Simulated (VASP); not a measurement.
# PbSe (Clausthalite) (Fm-3m) in VASP: notebook, part 2 of 2

VASP 6.6.1.

### Step 3. Vibrations by perturbation theory, LDA

The input, INCAR:

```
SYSTEM = PbSe
PREC = Accurate ; ENCUT = 520
EDIFF = 1E-8 ; ISMEAR = -1
SIGMA = 0.05 ; LREAL = .False.
LASPH = .True. ; NELM = 60
ALGO = Normal ; ISIF = 2
LWAVE = .False. ; LCHARG = .False.
IBRION = 8 ; NSW = 1
```

The input, KPOINTS:

```
regular mesh
0
Gamma
  6 6 6
  0 0 0
```

The input, POSCAR:

```
PbSe
1.0
    0.0000000000      3.0606500000      3.0606500000
    3.0606500000      0.0000000000      3.0606500000
    3.0606500000      3.0606500000      0.0000000000
Pb Se
1 1
Direct
    0.0000000000      0.0000000000      0.0000000000
    0.5000000000      0.5000000000      0.5000000000
```

Potentials or basis: VASP PAW LDA potentials, release 64 (Pb_d, Se).

Run with:

```
> cat potpaw_LDA.64/Pb_d/POTCAR potpaw_LDA.64/Se/POTCAR > POTCAR
> mpirun -np 1 vasp_std > vasp.out
```

OUTCAR:

```text
SYSTEM = PbSe
   PREC = Accurate
   ENCUT = 520
   EDIFF = 1E-8
   ISMEAR = -1
   LREAL = .False.
   LASPH = .True.
   NELM = 60
   ISIF = 2
   IBRION = 8
   NSW = 1

 ion  position               nearest neighbor table
   1  0.000  0.000  0.000-   2 3.06   2 3.06   2 3.06   2 3.06   2 3.06   2 3.06
   2  0.500  0.500  0.500-   1 3.06   1 3.06   1 3.06   1 3.06   1 3.06   1 3.06

  LATTYP: Found a face centered cubic cell.
 ALAT       =     6.1213000000

  Lattice vectors:

 A1 = (   0.0000000000,   3.0606500000,   3.0606500000)
 A2 = (   3.0606500000,   0.0000000000,   3.0606500000)
 A3 = (   3.0606500000,   3.0606500000,   0.0000000000)

Analysis of symmetry for initial positions (statically):
=====================================================================
 Subroutine PRICEL returns:
 Original cell was already a primitive cell.

 Routine SETGRP: Setting up the symmetry group for a
 face centered cubic supercell.

 Subroutine GETGRP returns: Found 48 space group operations
 (whereof 48 operations were pure point group operations)
 out of a pool of 48 trial point group operations.

The static configuration has the point symmetry O_h .

Analysis of symmetry for dynamics (positions and initial velocities):
=====================================================================
 Subroutine PRICEL returns:
 Original cell was already a primitive cell.

 Routine SETGRP: Setting up the symmetry group for a
 face centered cubic supercell.

 Subroutine GETGRP returns: Found 48 space group operations
 (whereof 48 operations were pure point group operations)
[... 445 lines left out ...]
    total drift:                                0.000000     -0.000000     -0.000000

  FREE ENERGIE OF THE ION-ELECTRON SYSTEM (eV)
  ---------------------------------------------------
  free  energy   TOTEN  =        -9.4494770393 eV

  energy  without entropy=       -9.4478418915  energy(sigma->0) =       -9.44865947

[... ionic steps 2 to 3 ...]

--------------------------------------- Ionic step        4  -------------------------------------------

------------------------ aborting loop because EDIFF is reached ----------------------------------------

[... ionic steps 5 to 6 ...]

--------------------------------------- Ionic step        7  -------------------------------------------

 Free energy of the ion-electron system (eV)
  ---------------------------------------------------
  ---------------------------------------------------
  free energy    TOTEN  =        -0.08530320 eV

  energy without entropy =       -0.08530319

------------------------ aborting loop because EDIFF is reached ----------------------------------------

 INTERNAL STRAIN TENSOR  FOR ION    2  DIRECTION 1   (eV/Angst):
 -----------------------------------------------------------------------------
    -0.00834  0.00000  0.00000
     0.00000  0.00917  0.00000
    -0.00000  0.00000  0.00917

 INTERNAL STRAIN TENSOR FOR ION    2 for displacements in x,y,z  (eV/Angst):
          X           Y           Z          XY          YZ          ZX
  --------------------------------------------------------------------------------
  x     0.00000     0.00000     0.00000     0.00000     0.00000     0.00000
  y     0.00000     0.00000     0.00000     0.00000     0.00000     0.00000
  z     0.00000     0.00000     0.00000     0.00000     0.00000     0.00000

 SECOND DERIVATIVES (NOT SYMMETRIZED)
 ------------------------------------
               1X          1Y          1Z          2X          2Y          2Z
  1X     0.194429    0.000000    0.000000   -0.194429    0.000000    0.000000
  1Y     0.000000    0.194429    0.000000    0.000000   -0.194429    0.000000
  1Z     0.000000    0.000000    0.194429    0.000000    0.000000   -0.194429
  2X    -0.200220    0.000000    0.000000    0.200220    0.000000    0.000000
  2Y     0.000000   -0.200220    0.000000    0.000000    0.200220    0.000000
  2Z     0.000000    0.000000   -0.200220    0.000000    0.000000    0.200220

 Eigenvectors and eigenvalues of the dynamical matrix
 ----------------------------------------------------

   1 f  =    0.006004 THz     0.037722 2PiTHz    0.200260 cm-1     0.024829 meV
             X         Y         Z           dx          dy          dz
      0.000000  0.000000  0.000000    -0.854328    0.000000    0.000000
      3.060650  3.060650  3.060650    -0.519735    0.000000    0.000000
[... 21 lines left out ...]
   6 f/i=    0.921466 THz     5.789743 2PiTHz   30.736804 cm-1     3.810876 meV
             X         Y         Z           dx          dy          dz
      0.000000  0.000000  0.000000     0.000000   -0.519735    0.000000
      3.060650  3.060650  3.060650     0.000000    0.854328    0.000000

--------------------------------------------------------------------------------------------------------

 ELASTIC MODULI CONTR FROM IONIC RELAXATION (kBar)
 Direction    XX          YY          ZZ          XY          YZ          ZX
 --------------------------------------------------------------------------------
 XX           0.0000      0.0000      0.0000      0.0000      0.0000      0.0000
 YY           0.0000      0.0000      0.0000      0.0000      0.0000      0.0000
 ZZ           0.0000      0.0000      0.0000      0.0000      0.0000      0.0000
 XY           0.0000      0.0000      0.0000      0.0000      0.0000      0.0000
 YZ           0.0000      0.0000      0.0000      0.0000      0.0000      0.0000
 ZX           0.0000      0.0000      0.0000      0.0000      0.0000      0.0000
 --------------------------------------------------------------------------------
```

stdout:

```text
POSCAR found type information on POSCAR PbSe
 POSCAR found :  2 types and       2 ions
 scaLAPACK will be used
 LDA part: xc-table for (Slater(with rela. corr.)+CA(PZ))
 , standard interpolation
 POSCAR, INCAR and KPOINTS ok, starting setup
 FFT: planning ... GRIDC
 FFT: planning ... GRID_SOFT
 FFT: planning ... GRID
 WAVECAR not read
 entering main loop
 Linear response reoptimize wavefunctions to high precision
 Linear response DOF=           2
 Linear response progress:
 first order change of Fermi-energy   0.17934E-04
 force on displaced ion       1 direction 1 :   0.194   0.000   0.000
 Linear response progress:
 first order change of Fermi-energy   0.47796E-03
 force on displaced ion       2 direction 1 :   0.200   0.000   0.000
 Linear response finished
```

Run time: 46 s. Hardware: 1 thread of Intel Xeon Platinum 8375C at 2.90GHz (Ice Lake), shared host; peak memory 0.23 GiB.

Results:

* Highest phonon frequency at Γ, LO-TO splitting left out: 0 cm⁻¹
* Most unstable mode: 31i cm⁻¹

Phonon frequencies in cm⁻¹ (negative: imaginary):
```tsv
q point	frequencies
(0.000, 0.000, 0.000)	-31 -31 -31 0 0 0
```

Caveat: the cell wasn't relaxed at this level first, which shifts response properties; some modes are imaginary; spin-orbit coupling is left out, which moves the levels of the heavy elements.

### Step 4. Dielectric tensor, PBE

The input, INCAR:

```
PREC = Accurate ; ENCUT = 520
EDIFF = 1E-8 ; ISMEAR = 0
SIGMA = 0.01 ; LREAL = False
LASPH = True ; NELM = 100
ALGO = Normal ; ISIF = 2
LWAVE = False ; LCHARG = False
GGA = PE ; LEPSILON = True
```

The input, KPOINTS:

```
Automatic mesh
0
Gamma
  8 8 8
```

POSCAR is that of step 3.

Potentials or basis: VASP PAW PBE potentials, release 64 (Pb_d, Se).

Run with:

```
> cat potpaw_PBE.64/Pb_d/POTCAR potpaw_PBE.64/Se/POTCAR > POTCAR
> mpirun -np 1 vasp_std > vasp.out
```

OUTCAR:

```text
PREC = Accurate
   ENCUT = 520
   EDIFF = 1E-8
   ISMEAR = 0
   LREAL = False
   LASPH = True
   NELM = 100
   ISIF = 2
   GGA = PE
   LEPSILON = True

 ion  position               nearest neighbor table
   1  0.000  0.000  0.000-   2 3.06   2 3.06   2 3.06   2 3.06   2 3.06   2 3.06
   2  0.500  0.500  0.500-   1 3.06   1 3.06   1 3.06   1 3.06   1 3.06   1 3.06

  LATTYP: Found a face centered cubic cell.
 ALAT       =     6.1213000000

  Lattice vectors:

 A1 = (   0.0000000000,   3.0606500000,   3.0606500000)
 A2 = (   3.0606500000,   0.0000000000,   3.0606500000)
 A3 = (   3.0606500000,   3.0606500000,   0.0000000000)

Analysis of symmetry for initial positions (statically):
=====================================================================
 Subroutine PRICEL returns:
 Original cell was already a primitive cell.

 Routine SETGRP: Setting up the symmetry group for a
 face centered cubic supercell.

 Subroutine GETGRP returns: Found 48 space group operations
[... 627 lines left out ...]

 Free energy of the ion-electron system (eV)
  ---------------------------------------------------
  ---------------------------------------------------
  free energy    TOTEN  =        -5.10154604 eV

  energy without entropy =       -5.10154604

------------------------ aborting loop because EDIFF is reached ----------------------------------------

 PIEZOELECTRIC TENSOR FIELD DIRECTION 3  (e Angst)
 -----------------------------------------------------------------------------
     0.00426  0.00000  0.00000           (  0.00001  0.00000  0.00000)
     0.00000  0.00426  0.00000           (  0.00000  0.00001 -0.00000)
     0.00000  0.00000 -0.00220           (  0.00000 -0.00000  0.00002)

 PIEZOELECTRIC TENSOR FIELD DIRECTION 3  (C/m^2)
 -----------------------------------------------------------------------------
     0.00119  0.00000  0.00000
     0.00000  0.00119  0.00000
     0.00000  0.00000 -0.00062

 MACROSCOPIC STATIC DIELECTRIC TENSOR (including local field effects in DFT)
 ------------------------------------------------------
          31.566959     0.000000     0.000000
           0.000000    31.566959    -0.000000
           0.000000    -0.000000    31.566959
 ------------------------------------------------------

 PIEZOELECTRIC TENSOR (including local field effects)  for field in x, y, z        (e  Angst)
          XX          YY          ZZ          XY          YZ          ZX
  --------------------------------------------------------------------------------
  x     0.00000     0.00000     0.00000     0.00000     0.00000     0.00000
  y     0.00000     0.00000     0.00000     0.00000     0.00000     0.00000
  z     0.00000     0.00000     0.00000     0.00000     0.00000     0.00000

 PIEZOELECTRIC TENSOR (including local field effects)  for field in x, y, z        (C/m^2)
          XX          YY          ZZ          XY          YZ          ZX
  --------------------------------------------------------------------------------
  x     0.00000     0.00000     0.00000     0.00000     0.00000     0.00000
  y     0.00000     0.00000     0.00000     0.00000     0.00000     0.00000
  z     0.00000     0.00000     0.00000     0.00000     0.00000     0.00000

 BORN EFFECTIVE CHARGES (including local field effects) (in |e|, cummulative output)
 ---------------------------------------------------------------------------------
 ion    1
    1     4.01655     0.00000     0.00000
    2     0.00000     4.01655     0.00000
    3     0.00000     0.00000     4.01655
 ion    2
    1    -4.01655     0.00000     0.00000
    2     0.00000    -4.01655     0.00000
    3     0.00000     0.00000    -4.01655
```

OSZICAR:

```text
N       E                     dE             d eps       ncg     rms          rms(c)
DAV:   1     0.159571683286E+03    0.15957E+03   -0.96690E+03   820   0.145E+03
DAV:   2     0.401388110994E+01   -0.15556E+03   -0.15162E+03   884   0.355E+02
[... 12 lines left out ...]
RMM:   8    -0.510124594472E+01   -0.39181E-03   -0.27534E-05  2820   0.479E-02    0.715E-03
RMM:   9    -0.510153787590E+01   -0.29193E-03   -0.33444E-06  2773   0.202E-02    0.944E-04
RMM:  10    -0.510155364120E+01   -0.15765E-04    0.38530E-07  3027   0.759E-03    0.341E-04
RMM:  11    -0.510155670802E+01   -0.30668E-05   -0.71834E-06  2871   0.294E-03    0.143E-04
RMM:  12    -0.510154313470E+01    0.13573E-04    0.12659E-07  2987   0.108E-03    0.308E-05
RMM:  13    -0.510154606354E+01   -0.29288E-05    0.10797E-06  2295   0.452E-04    0.271E-05
RMM:  14    -0.510154603743E+01    0.26109E-07    0.10588E-06  1793   0.246E-04    0.824E-06
```

stdout:

```text
POSCAR found type information on POSCAR PbSe
 POSCAR found :  2 types and       2 ions
 scaLAPACK will be used
 LDA part: xc-table for (Slater+PW92), standard interpolation
 POSCAR, INCAR and KPOINTS ok, starting setup
 FFT: planning ... GRIDC
 FFT: planning ... GRID_SOFT
 FFT: planning ... GRID
 WAVECAR not read
 entering main loop
 Linear response reoptimize wavefunctions to high precision
 Linear response G [H, r] |phi>, progress :
  Direction:   1
 Linear response G [H, r] |phi>, progress :
  Direction:   2
 Linear response G [H, r] |phi>, progress :
  Direction:   3
 Linear response to external field (no local field effect), progress :
  Direction:   1
 dielectric tensor                  component  1 :    28.953    -5.279    -8.888
 Linear response to external field (no local field effect), progress :
  Direction:   2
 dielectric tensor                  component  2 :    -5.279    43.360     6.297
 Linear response to external field (no local field effect), progress :
  Direction:   3
 dielectric tensor                  component  3 :    -8.888     6.297    24.485
 Linear response to external field, progress :
  Direction:   1
 dielectric tensor                  component  1 :    31.567    -7.630    -9.658
 Linear response to external field, progress :
  Direction:   2
 dielectric tensor                  component  2 :    -9.370    31.567    10.592
 Linear response to external field, progress :
  Direction:   3
 dielectric tensor                  component  3 :   -11.973    11.617    31.567
 Born effective charges drift removed
```

Wall time 3.2 min (1 thread of Intel Xeon 6975P-C, shared host); peak memory 0.3 GiB.

What came out:

* Band gap on the k mesh: 0.29 eV, direct
* Electronic dielectric tensor (diagonal): 31.57
* Born charges (mean of the diagonal): Pb +4.02; Se -4.02 e

Levels at points of the mesh, in eV from the valence-band top:
```tsv
k point	band 8	band 9	band 10	band 11	band 12	band 13
(0.00, 0.00, 0.00)	-1.88	-1.88	-1.88	4.71	4.71	4.71
(0.50, 0.00, 0.00)	-1.47	-1.47	0.00	0.29	1.70	1.70
(0.50, 0.50, 0.00)	-4.98	-3.24	-3.24	3.69	5.61	5.61
```

Electronic dielectric tensor:
```
31.57  0.00  0.00
 0.00 31.57  0.00
 0.00  0.00 31.57
```

Born effective charge tensors (e):
atom 1, Pb
```
4.02 0.00 0.00
0.00 4.02 0.00
0.00 0.00 4.02
```
atom 2, Se
```
-4.02  0.00  0.00
 0.00 -4.02  0.00
 0.00  0.00 -4.02
```

Caveat: the gap is small at this level, which inflates the dielectric constant; spin-orbit coupling is left out, which moves the levels of the heavy elements.

### Step 5. Elastic constants, LDA

The input, INCAR:

```
ALGO = Normal
EDIFF = 1E-8
ENCUT = 600
GGA = CA
IBRION = 6
ISIF = 3
ISMEAR = -1
LASPH = True
LCHARG = True
LREAL = False
LWAVE = False
NBANDS = 17
NELM = 80
NFREE = 2
NSW = 1
POTIM = 0.015
PREC = Accurate
SIGMA = 0.05
```

The input, KPOINTS:

```
k-points
0
Gamma
  6 6 6
```

POSCAR is that of step 4.

Potentials or basis: VASP PAW LDA potentials, release 64 (Pb_d, Se).

Run with:

```
> cat potpaw_LDA.64/Pb_d/POTCAR potpaw_LDA.64/Se/POTCAR > POTCAR
> mpirun -np 1 vasp_std > vasp.out
```

Wall time 7.7 min (1 thread of Intel Xeon 6975P-C, shared host); peak memory 0.28 GiB.

It converged, with:

| Property | Result |
| --- | --- |
| Elastic constants C11, C12, C44 | 126, 9, 16 GPa |
| Voigt bulk modulus | 48 GPa |
| Highest phonon frequency at Γ, LO-TO splitting left out | 0 cm⁻¹ |
| Most unstable mode | 30i cm⁻¹ |

Phonon frequencies in cm⁻¹ (negative: imaginary):
| q point | frequencies |
| --- | --- |
| (0.000, 0.000, 0.000) | -30 -30 -30 0 0 0 |

Elastic tensor in Voigt notation (GPa, in the Cartesian axes of the cell as first typed):
```
126   9   9   0   0   0
  9 126   9   0   0   0
  9   9 126   0   0   0
  0   0   0  16   0   0
  0   0   0   0  16   0
  0   0   0   0   0  16
```

Clamped-ion elastic tensor (GPa):
```
126   9   9   0   0   0
  9 126   9   0   0   0
  9   9 126   0   0   0
  0   0   0  16   0   0
  0   0   0   0  16   0
  0   0   0   0   0  16
```

On the elastic constants: the cell is under a tension of 2.1 GPa (a pressure of −2.1 GPa), the mean of the first three numbers on OUTCAR's first "in kB" line. With IBRION = 6, VASP's tables follow a convention in which the nine constants of the upper-left block (C11, C12, …, C33) lack the cell's pressure, while stability, moduli and sound speeds follow from the slopes of stress against strain, which include it. So 2.1 GPa was taken from those nine, and the others, such as C44, are unchanged. That makes C11 126 GPa in place of 128, and the Voigt bulk modulus 48 GPa in place of 50.

Caveat: the cell is under stress, which shifts elastic constants; some modes are imaginary; spin-orbit coupling is left out, which moves the levels of the heavy elements.
